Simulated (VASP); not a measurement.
# YbPdO2 (R-3m) in VASP: single point with LDA+U

Aim: the single point of YbPdO2 with LDA+U.

Everything below comes from runs of VASP 6.6.1. Logs are shortened: lines on timing, memory, paths and dates and some standing lists are left out, and cuts for length are marked.

## (1) The cell of the first run

The structure is trigonal, space group R-3m (No. 166). Conventional cell: a = 3.396 Å, b = 3.396 Å, c = 19.232 Å, α = 90.00°, β = 90.00°, γ = 120.00°. Pd (site symmetry -3m) has 2 O at 2.05 Å within 2.7 Å. Yb (site symmetry -3m) has 6 O at 2.28 Å within 3.0 Å. Within 2.7 Å of O (site symmetry 3m) lie 1 Pd at 2.05 Å and 3 Yb at 2.28 Å.

## (2) Single point, LDA+U, collinear spin, ferromagnetic start

The input, INCAR:

```
  PREC = Accurate
  ENCUT = 520
  EDIFF = 1E-6
  ISMEAR = 0
  SIGMA = 0.05
  LREAL = F
  LASPH = T
  NELM = 150
  ALGO = Normal
  ISIF = 2
  LWAVE = F
  LCHARG = F
  ISPIN = 2
  MAGMOM = 0.73 0.89 0.2 0.2
  LORBIT = 11
  NUPDOWN = 2.2
  LMAXMIX = 6
  LDAU = T
  LDAUTYPE = 1
  LDAUL = 2 -1 -1
  LDAUU = 8 0 0
  LDAUJ = 0.7 0 0
  LDAUPRINT = 1
  GGA = CA
  NBANDS = 35
```

The input, KPOINTS:

```
Automatic mesh
0
Gamma
  7 7 7
```

The input, POSCAR:

```
YbPdO2
1.0
    1.6979367600      0.9803042500      6.4106919400
   -1.6979367600      0.9803042500      6.4106919400
    0.0000000000     -1.9606085000      6.4106919400
Pd Yb O
1 1 2
Direct
    0.0000000000      0.0000000000      0.0000000000
    0.5000000000      0.5000000000      0.5000000000
    0.1066000000      0.1066000000      0.1066000000
    0.8934000000      0.8934000000      0.8934000000
```

Potentials or basis: VASP PAW PBE potentials, release 64 (Pd, Yb, O).

Launch:

```sh
$ cat potpaw_PBE.64/Pd/POTCAR potpaw_PBE.64/Yb/POTCAR potpaw_PBE.64/O/POTCAR > POTCAR
$ mpirun -np 1 vasp_std > vasp.out
```

OUTCAR:

```text
PREC = Accurate
   ENCUT = 520
   EDIFF = 1E-6
   ISMEAR = 0
   LREAL = F
   LASPH = T
   NELM = 150
   ISIF = 2
   ISPIN = 2
   LORBIT = 11
   NUPDOWN = 2.2
   GGA = CA

 ion  position               nearest neighbor table
   1  0.000  0.000  0.000-   3 2.05   4 2.05
   2  0.500  0.500  0.500-   3 2.28   3 2.28   4 2.28   4 2.28   3 2.28   4 2.28
   3  0.107  0.107  0.107-   1 2.05   2 2.28   2 2.28   2 2.28
   4  0.893  0.893  0.893-   1 2.05   2 2.28   2 2.28   2 2.28

  LATTYP: Found a trigonal (rhomboedric) cell.
 ALAT       =     6.7038016687
 COS(alpha) =     0.8716988037

  Lattice vectors:

 A1 = (   1.6979367600,   0.9803042500,   6.4106919400)
 A2 = (  -1.6979367600,   0.9803042500,   6.4106919400)
 A3 = (   0.0000000000,  -1.9606085000,   6.4106919400)

Analysis of symmetry for initial positions (statically):
=====================================================================
 Subroutine PRICEL returns:
 Original cell was already a primitive cell.

 Routine SETGRP: Setting up the symmetry group for a
 trigonal (rhombohedral) supercell.

 Subroutine GETGRP returns: Found 12 space group operations
 (whereof 12 operations were pure point group operations)
 out of a pool of 12 trial point group operations.

The static configuration has the point symmetry D_3d.

Analysis of symmetry for dynamics (positions and initial velocities):
=====================================================================
 Subroutine PRICEL returns:
 Original cell was already a primitive cell.

 Routine SETGRP: Setting up the symmetry group for a
 trigonal (rhombohedral) supercell.

 Subroutine GETGRP returns: Found 12 space group operations
 (whereof 12 operations were pure point group operations)
 out of a pool of 12 trial point group operations.

The dynamic configuration has the point symmetry D_3d.

Analysis of structural, dynamic, and magnetic symmetry:
=====================================================================
 Subroutine PRICEL returns:
 Original cell was already a primitive cell.

 Routine SETGRP: Setting up the symmetry group for a
 trigonal (rhombohedral) supercell.

 Subroutine GETGRP returns: Found 12 space group operations
 (whereof 12 operations were pure point group operations)
 out of a pool of 12 trial point group operations.

The overall configuration has the point symmetry D_3d.

 Subroutine INISYM returns: Found 12 space group operations
 (whereof 12 operations are pure point group operations),
 and found     1 'primitive' translations

----------------------------------------------------------------------------------------

                                     Primitive cell

  volume of cell :      64.0234

  direct lattice vectors                    reciprocal lattice vectors
     1.697936760  0.980304250  6.410691940     0.294475043  0.170015244  0.051996467
    -1.697936760  0.980304250  6.410691940    -0.294475043  0.170015244  0.051996467
     0.000000000 -1.960608500  6.410691940     0.000000000 -0.340030489  0.051996467

  length of vectors
     6.703801669  6.703801669  6.703801671     0.343983091  0.343983091  0.343983090

  position of ions in fractional coordinates (direct lattice)
     0.000000000  0.000000000  0.000000000
     0.500000000  0.500000000  0.500000000
     0.106600000  0.106600000  0.106600000
     0.893400000  0.893400000  0.893400000

  ion indices of the primitive-cell ions
   primitive index   ion index
                 1           1
                 2           2
                 3           3
                 4           4

----------------------------------------------------------------------------------------

 KPOINTS: Automatic mesh

Automatic generation of k-mesh.
 Grid dimensions read from file:
 generate k-points for:    7    7    7

 Generating k-lattice:

  Cartesian coordinates                     Fractional coordinates (reciprocal lattice)
     0.042067863  0.024287892  0.007428067     0.142857143  0.000000000 -0.000000000
    -0.042067863  0.024287892  0.007428067     0.000000000  0.142857143 -0.000000000
     0.000000000 -0.048575784  0.007428067    -0.000000000 -0.000000000  0.142857143

  Length of vectors
     0.049140442  0.049140442  0.049140441

  Shift w.r.t. Gamma in fractional coordinates (k-lattice)
     0.000000000  0.000000000  0.000000000

 Subroutine IBZKPT returns following result:
 ===========================================

 Found     44 irreducible k-points:

 Following reciprocal coordinates:
            Coordinates               Weight
  0.000000  0.000000  0.000000      1.000000
  0.142857 -0.000000  0.000000      6.000000
  0.285714  0.000000  0.000000      6.000000
  0.428571  0.000000 -0.000000      6.000000
  0.142857  0.142857 -0.000000      6.000000
  0.285714  0.142857  0.000000     12.000000
[... 16 lines left out ...]
  0.285714  0.285714  0.142857      6.000000
  0.428571  0.285714  0.142857     12.000000
 [... further k-points ...]
   k-points           NKPTS =     44   k-points in BZ     NKDIM =     44   number of bands    NBANDS=     35
   number of dos      NEDOS =    301   number of ions     NIONS =      4
   total plane-waves  NPLWV = 125000
   dimension x,y,z NGX =    50 NGY =   50 NGZ =   50
   dimension x,y,z NGXF=   100 NGYF=  100 NGZF=  100
   ions per type =               1   1   2
   NGX,Y,Z   is equivalent  to a cutoff of  12.40, 12.40, 12.40 a.u.
   NGXF,Y,Z  is equivalent  to a cutoff of  24.80, 24.80, 24.80 a.u.
 SYSTEM =  unknown system
   PREC   = accura    normal or accurate (medium, high low for compatibility)
   ISTART =      0    job   : 0-new  1-cont  2-samecut
   ICHARG =      2    charge: 1-file 2-atom 10-const
   ISPIN  =      2    spin polarized calculation?
   LNONCOLLINEAR =      F non collinear calculations
   LSORBIT =      F    spin-orbit coupling
   LASPH  =      T    aspherical Exc in radial PAW
   ENCUT  =  520.0 eV  38.22 Ry    6.18 a.u.  12.46 12.46 12.46*2*pi/ulx,y,z
   NELM   =    150;   NELMIN=  2; NELMDL= -5     # of ELM steps
   EDIFF  = 0.1E-05   stopping-criterion for ELM
   LREAL  =      F    real-space projection
   EDIFFG = 0.1E-04   stopping-criterion for IOM
   NSW    =      0    number of steps for IOM
   IBRION =     -1    ionic relax: 0-MD 1-quasi-New 2-CG
   NFREE  =      0    steps in history (QN), initial steepest desc. (CG)
   ISIF   =      2    stress and relaxation
   ISYM   =      2    0-nonsym 1-usesym 2-fastsym
   POTIM  = 0.5000    time-step for ionic-motion
   TEBEG  =    0.0;   TEEND  =   0.0 temperature during run
   PSTRESS=    0.0 pullay stress
   NELECT =      46.0000    total number of electrons
   NUPDOWN=       2.2000    fix difference up-down
   EMIN   =  10.00;   EMAX   =-10.00  energy-range for DOS
   EFERMI =   0.00;   METHOD = LEGACY
   ISMEAR =     0;   SIGMA  =   0.05  broadening in eV -4-tet -1-fermi 0-gaus
   EFERMI_NEDOS =   21; number of points for ismear=-14 and -15
   IALGO  =     38    algorithm
   IMIX   =      4    mixing-type and parameters
     AMIX     =   0.40;   BMIX     =  1.00
     AMIX_MAG =   1.60;   BMIX_MAG =  1.00
  volume/ion in A,a.u.               =      16.01       108.01
  Fermi-wavevector in a.u.,A,eV,Ry     =   1.466272  2.770853 29.251901  2.149954
  Thomas-Fermi vector in A             =   2.582029
   LORBIT       =     11    0 simple, 1 ext, 2 COOP (PROOUT), +10 PAW based schemes
 LDA+U is selected, type is set to LDAUTYPE =  1
   angular momentum for each species LDAUL =     2   -1   -1
   U (eV)           for each species LDAUU =   8.0  0.0  0.0
   J (eV)           for each species LDAUJ =   0.7  0.0  0.0
   GGA     = CA    functional components
   LHFCALC =     F    Hartree Fock is set to
   AEXX    =    0.0000 exact exchange contribution
   IVDW    =     0    specifies the selected vdW correction
   LEPSILON=     F    determine dielectric tensor
   LRPA    =     F    only Hartree local field effects (RPA)
 spin polarized calculation
 Gauss-broadening in eV      SIGMA  =   0.05
  energy-cutoff  :      520.00
  volume of cell :       64.02
 maximum number of plane-waves:      1735
 NGX is ok and might be reduce to    50

atom =   1  type =  1  l = 2

 onsite density matrix

spin component  1

  0.9871 -0.0000 -0.0000  0.0004  0.0000
 -0.0000  1.0212  0.0000  0.0000  0.0004
 -0.0000  0.0000  1.1059  0.0000  0.0000
  0.0004  0.0000  0.0000  1.0212 -0.0000
  0.0000  0.0004  0.0000 -0.0000  0.9871

spin component  2

  0.9796 -0.0000 -0.0000  0.0017  0.0000
 -0.0000  1.0115  0.0000  0.0000  0.0017
 -0.0000  0.0000  0.1808 -0.0000  0.0000
  0.0017  0.0000 -0.0000  1.0115 -0.0000
  0.0000  0.0017  0.0000 -0.0000  0.9796

 occupancies and eigenvectors

  o =  0.1808  v =  0.0000  0.0000  0.0000  0.0000  0.0000 -0.0000 -0.0000 -1.0000 -0.0000  0.0000      0.0000  0.0000  0.0000  0.0000  0.0000  0.0000  0.0000  0.0000  0.0000  0.0000
  o =  0.9795  v =  0.0000  0.0000  0.0000  0.0000  0.0000  0.9986  0.0000 -0.0000 -0.0529 -0.0000      0.0000  0.0000  0.0000  0.0000  0.0000  0.0000  0.0000  0.0000  0.0000  0.0000
  o =  0.9795  v =  0.0000  0.0000  0.0000  0.0000  0.0000  0.0000 -0.0529  0.0000 -0.0000  0.9986      0.0000  0.0000  0.0000  0.0000  0.0000  0.0000  0.0000  0.0000  0.0000  0.0000
  o =  0.9871  v =  0.9999  0.0000  0.0000 -0.0125 -0.0000  0.0000  0.0000  0.0000  0.0000  0.0000      0.0000  0.0000  0.0000  0.0000  0.0000  0.0000  0.0000  0.0000  0.0000  0.0000
  o =  0.9871  v = -0.0000  0.0125  0.0000  0.0000 -0.9999  0.0000  0.0000  0.0000  0.0000  0.0000      0.0000  0.0000  0.0000  0.0000  0.0000  0.0000  0.0000  0.0000  0.0000  0.0000
  o =  1.0116  v =  0.0000  0.0000  0.0000  0.0000  0.0000  0.0529 -0.0000 -0.0000  0.9986 -0.0000      0.0000  0.0000  0.0000  0.0000  0.0000  0.0000  0.0000  0.0000  0.0000  0.0000
  o =  1.0116  v =  0.0000  0.0000  0.0000  0.0000  0.0000  0.0000  0.9986  0.0000  0.0000  0.0529      0.0000  0.0000  0.0000  0.0000  0.0000  0.0000  0.0000  0.0000  0.0000  0.0000
  o =  1.0213  v =  0.0125  0.0000 -0.0000  0.9999  0.0000  0.0000  0.0000  0.0000  0.0000  0.0000      0.0000  0.0000  0.0000  0.0000  0.0000  0.0000  0.0000  0.0000  0.0000  0.0000
  o =  1.0213  v =  0.0000 -0.9999  0.0000  0.0000 -0.0125  0.0000  0.0000  0.0000  0.0000  0.0000      0.0000  0.0000  0.0000  0.0000  0.0000  0.0000  0.0000  0.0000  0.0000  0.0000
  o =  1.1059  v = -0.0000  0.0000  1.0000  0.0000  0.0000  0.0000  0.0000  0.0000  0.0000  0.0000      0.0000  0.0000  0.0000  0.0000  0.0000  0.0000  0.0000  0.0000  0.0000  0.0000

 number of electron      46.0000005 magnetization       2.1999991

 Free energy of the ion-electron system (eV)
  ---------------------------------------------------
  ext. energy  EPLUGINS =         0.00000000
  ---------------------------------------------------
  free energy    TOTEN  =       -26.16025304 eV

  energy without entropy =      -26.14959422  energy(sigma->0) =      -26.15492363

 E-fermi :   1.4345     XC(G=0): -11.1339

 val. band max:        4.2554555602   @ k =   0.2857   0.2857   0.1429
 cond. band min:       1.4352077954   @ k =   0.4286   0.2857   0.1429
 fundamental gap:     -2.8202477648
 Fermi energy:         4.5181958662

 spin component 1

 k-point     1 :       0.0000    0.0000    0.0000
  band No.  band energies     occupation
      1     -49.1115      1.00000
      2     -21.5742      1.00000
      3     -21.0471      1.00000
      4     -21.0471      1.00000
      5     -15.6562      1.00000
      6     -14.1853      1.00000
[... 27 lines left out ...]
     34      17.4537      0.00000
     35      18.2336      0.00000
[... 1788 lines left out ...]
     34      14.4276      0.00000
     35      16.2772      0.00000

 [... further k-points ...]

------------------------ aborting loop because EDIFF is reached ----------------------------------------

  FORCE on cell =-STRESS in cart. coord.  units (eV):
  Direction    XX          YY          ZZ          XY          YZ          ZX
  --------------------------------------------------------------------------------------
  -------------------------------------------------------------------------------------
  Total       -3.2308159     -3.2308159     -5.6646575      0.0000000     -0.0000000      0.0000000
  in kB      -80.8507841    -80.8507849   -141.7573824      0.0000000     -0.0000000      0.0000000
  external PRESSURE =    -101.1529838 kB  Pullay stress =       0.0000000 kB

 VOLUME and BASIS-vectors are now :
 -----------------------------------------------------------------------------
  energy-cutoff  :      520.00
  volume of cell :       64.02
      direct lattice vectors                 reciprocal lattice vectors
     1.697936760  0.980304250  6.410691940     0.294475043  0.170015244  0.051996467
    -1.697936760  0.980304250  6.410691940    -0.294475043  0.170015244  0.051996467
     0.000000000 -1.960608500  6.410691940     0.000000000 -0.340030489  0.051996467

 POSITION                                       TOTAL-FORCE (eV/Angst)
 -----------------------------------------------------------------------------------
      0.00000      0.00000      0.00000        -0.000000     -0.000000      0.000000
      0.00000      0.00000      9.61604         0.000000     -0.000000      0.000000
      0.00000      0.00000      2.05014        -0.000000     -0.000000      0.843573
      0.00000      0.00000     17.18194        -0.000000      0.000000     -0.843573
 -----------------------------------------------------------------------------------
    total drift:                               -0.000000     -0.000000      0.000000

  FREE ENERGIE OF THE ION-ELECTRON SYSTEM (eV)
  ---------------------------------------------------
  free  energy   TOTEN  =       -26.1602530427 eV

  energy  without entropy=      -26.1495942240  energy(sigma->0) =      -26.15492363

 total charge

# of ion       s       p       d       f       tot
--------------------------------------------------
    1        0.300   0.274   9.215   0.000   9.789
    2        2.151   6.088   0.560  13.253  22.051
    3        1.546   3.405   0.000   0.000   4.951
    4        1.546   3.405   0.000   0.000   4.951
--------------------------------------------------
tot          5.544  13.172   9.774  13.253  41.743

 magnetization (x)

# of ion       s       p       d       f       tot
--------------------------------------------------
    1        0.083   0.010   0.949   0.000   1.042
    2        0.002   0.006  -0.000   0.783   0.792
    3        0.005   0.157   0.000   0.000   0.162
    4        0.005   0.157   0.000   0.000   0.162
--------------------------------------------------
tot          0.096   0.330   0.949   0.783   2.159
```

It took 37 min on 1 thread of Intel Xeon Platinum 8488C (Sapphire Rapids), shared host; peak memory 0.44 GiB.

Results:

* Free energy: -26.1603 eV
* Pressure: -10.1 GPa
* Largest force: 0.844 eV/Å
* Net moment: 2.20 μB per cell
* Site moments: Pd +1.04; Yb +0.79; O +0.16 μB
* Valence electrons inside the program's atomic spheres: Pd 9.79; Yb 22.05; O 4.95

Forces on the atoms (eV/Å):
```
Pd   0.000  0.000  0.000
Yb   0.000  0.000  0.000
O    0.000  0.000  0.844
O    0.000  0.000 -0.844
```

Eigenvalues of the final occupation matrices:
```
    site  spin  trace               eigenvalues
site 1 d     1   5.12  0.99 0.99 1.02 1.02 1.11
site 1 d     2   4.16  0.18 0.98 0.98 1.01 1.01
```

Caveat: the stress differs along the axes, from -14 to -8 GPa; the PAW data sets were made with another functional, which shifts forces and pressure a little; spin-orbit coupling is left out, which moves the levels of the heavy elements; the total moment is fixed, so each spin has its own Fermi level and the state may be an excited one.
